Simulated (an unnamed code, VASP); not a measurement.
**Two plane-wave programs on Cs**

File INCAR:

```
SYSTEM = Cs
PREC = Accurate ; ENCUT = 500
EDIFF = 1E-7 ; ISMEAR = 0
SIGMA = 0.1 ; LREAL = .FALSE.
LASPH = .TRUE. ; NELM = 120
ALGO = Normal ; ISIF = 3
LWAVE = .FALSE. ; LCHARG = .FALSE.
GGA = PS ; IBRION = 2
NSW = 100 ; EDIFFG = -0.01
GGA_COMPAT = .FALSE. ; NELMIN = 4
```

The input KPOINTS:

```
Automatic mesh
0
G
  14 14 14
  0 0 0
```

Contents of POSCAR:

```
Cs
1.0
   -3.0089795123      3.0089795123      3.0089795123
    3.0089795123     -3.0089795123      3.0089795123
    3.0089795123      3.0089795123     -3.0089795123
Cs
1
Direct
    0.0000000000      0.0000000000      0.0000000000
```

Input for the unnamed code:

```yaml
crystal:
  lattice:
    - [-3.0089795123, 3.0089795123, 3.0089795123]
    - [3.0089795123, -3.0089795123, 3.0089795123]
    - [3.0089795123, 3.0089795123, -3.0089795123]
  atoms:
    - { symbol: Cs, position: [0.0, 0.0, 0.0] }
basis:
  ecutwfc: 420
kpoints:
  mp_grid: { grid: [14, 14, 14] }
hamiltonian:
  xc: pbesol
scf:
  occupations: { method: gaussian, width: 0.1 }
output:
  forces: true
  stress: true
  eigenvalues: true
relax:
  adjacent_minimum: "off"
  f_tol: 0.01
  max_steps: 80
  cell: { stress_tol: 0.05 }
```

Alike in both runs: task relaxation of cell and atoms; functional PBEsol; k mesh 14 × 14 × 14; occupations gaussian, width 0.1 eV; no spin polarisation.

```csv
,VASP,unnamed code
version,VASP 6.6.1,unnamed code
potentials or method,"VASP PAW PBE potentials, release 64 (Cs_sv)","scalar-relativistic, plane waves, PAW"
plane-wave cutoff (eV),500,420
valence electrons in the cell,9,9
```

|  | VASP | unnamed code | unnamed code less VASP |
| --- | --- | --- | --- |
| gap on the k mesh at the Fermi level, each at its own relaxed structure (eV) | none | none | - |
| relaxed volume (Å³/atom) | 108.97 | 108.97 | 0.000 |
| relaxed length of the cell vector where the two differ most in proportion (Å) | 5.212 | 5.212 | 0.0000 |

VASP's potentials were made for PBE, not for PBEsol. A gap of «none» marks a metal or a gap that the smearing closes.

Neither program's run includes spin-orbit coupling. Noted on VASP's run: the relaxation stopped at its first step, so nothing moved.
